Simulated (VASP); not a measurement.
Ge:

```xyz
2
Lattice="0.0000 2.8289 2.8289 2.8289 0.0000 2.8289 2.8289 2.8289 0.0000" Properties=species:S:1:pos:R:3 pbc="T T T"
Ge    4.2434    4.2434    4.2434
Ge    2.8289    2.8289    2.8289
```

| Property | Result |
| --- | --- |
| Program | VASP 6.6.1 |
| Task | relaxation of cell and atoms |
| Functional | PBE-based screened hybrid with 25 % exact exchange |
| Potentials or basis | VASP PAW PBE potentials, release 64 (Ge_d) |
| Cutoff | 600 eV |
| k mesh | 4 × 4 × 4 |
| Occupations | fermi-dirac, width 0.05 eV |
| Spin | no spin polarisation |

At the start: pressure 1.6 GPa; volume 22.64 Å³/atom.

**Question.** Where does the relaxation end?

**Answer.** Over 5 steps the energy falls by 2.1 meV/atom and the volume is 23.10 Å³/atom (+2.0 %); space group Fd-3m (No. 227, to 0.1 Å) before and after.

The path:
```
step  energy change (eV)  largest force (eV/Å)  pressure (GPa)  volume (Å³)
   1              0.0000                0.0000            1.59        45.28
   2             -0.0026                0.0000           -0.97        46.77
   3             -0.0042                0.0000            0.13        46.18
   4             -0.0042                0.0000           -0.19        46.25
   5             -0.0042                0.0000            0.07        46.21
```

Final structure:
```
Ge
1.0
     0.00000    2.84809    2.84809
     2.84809    0.00000    2.84809
     2.84809    2.84809    0.00000
Ge
2
Direct
  0.75000 0.75000 0.75000
  0.50000 0.50000 0.50000
```

Caveat: the k points lie up to 0.48 Å⁻¹ apart in the final cell; the PAW data sets were made with another functional, which shifts forces and pressure a little.

The VASP run behind this (2 atoms in its input) needed 41 min (wall time) on one MPI rank of Intel Xeon 6975P-C (Granite Rapids). The command was `mpirun -np 1 vasp_std > vasp.out`. The host was shared, so the time is rough.
